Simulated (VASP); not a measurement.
A run of VASP 6.6.1:

File POSCAR:

```
Ga3Sb2P
1.0
    4.2375420828      0.0000000000      0.0000000000
   -2.1187710414      3.6698190933      0.0000000000
    0.0000000000      0.0000000000     10.3655126417
P Sb Ga
1 2 3
Direct
    0.0000000000      0.0000000000     -0.0003909791
    0.3333333333      0.6666666667      0.3239952107
    0.6666666667      0.3333333333      0.6749946746
    0.3333333333      0.6666666667      0.0639468650
    0.6666666667      0.3333333333      0.4176566041
    0.0000000000      0.0000000000      0.7697976248
```

Contents of INCAR.step1:

```
SYSTEM = Ga3Sb2P
ALGO = Normal ; EDIFF = 1E-5
EDIFFG = -0.005 ; ENCUT = 550
GGA = PE ; GGA_COMPAT = .False.
IBRION = 2 ; ISIF = 3
ISMEAR = -1 ; LASPH = .True.
LCHARG = .False. ; LREAL = .False.
LWAVE = .True. ; NELM = 120
NELMIN = 4 ; NSW = 100
PREC = Accurate ; SIGMA = 0.02
```

INCAR.step2

```
SYSTEM = Ga3Sb2P
ALGO = Normal ; EDIFF = 1E-7
EDIFFG = -0.005 ; ENCUT = 550
GGA_COMPAT = .False. ; IBRION = 2
ISIF = 3 ; ISMEAR = -1
ISTART = 1 ; LASPH = .True.
LCHARG = .False. ; LMIXTAU = .True.
LREAL = .False. ; LWAVE = .False.
METAGGA = R2SCAN ; NELM = 120
NELMIN = 4 ; NSW = 80
PREC = Accurate ; SIGMA = 0.02
```

File KPOINTS:

```
k-points
0
Gamma
  6 6 2
  0 0 0
```

Potentials or basis: VASP PAW PBE potentials, release 64 (P, Sb, Ga_d).

Run with:

```bash
$ cat potpaw_PBE.64/P/POTCAR potpaw_PBE.64/Sb/POTCAR potpaw_PBE.64/Ga_d/POTCAR > POTCAR
$ cp INCAR.step1 INCAR
$ mpirun -np 1 vasp_std > vasp.out
$ cp INCAR.step2 INCAR
$ mpirun -np 1 vasp_std > vasp.out
```

Hardware: 1 thread of Oxide Virtual Turin-like Processor, on a shared host.

Estimate the wall time of this run.

Wall time 43 min on 1 thread of Oxide Virtual Turin-like Processor (shared host), peak memory 0.32 GiB. Counts: k points 14, ion steps 13.
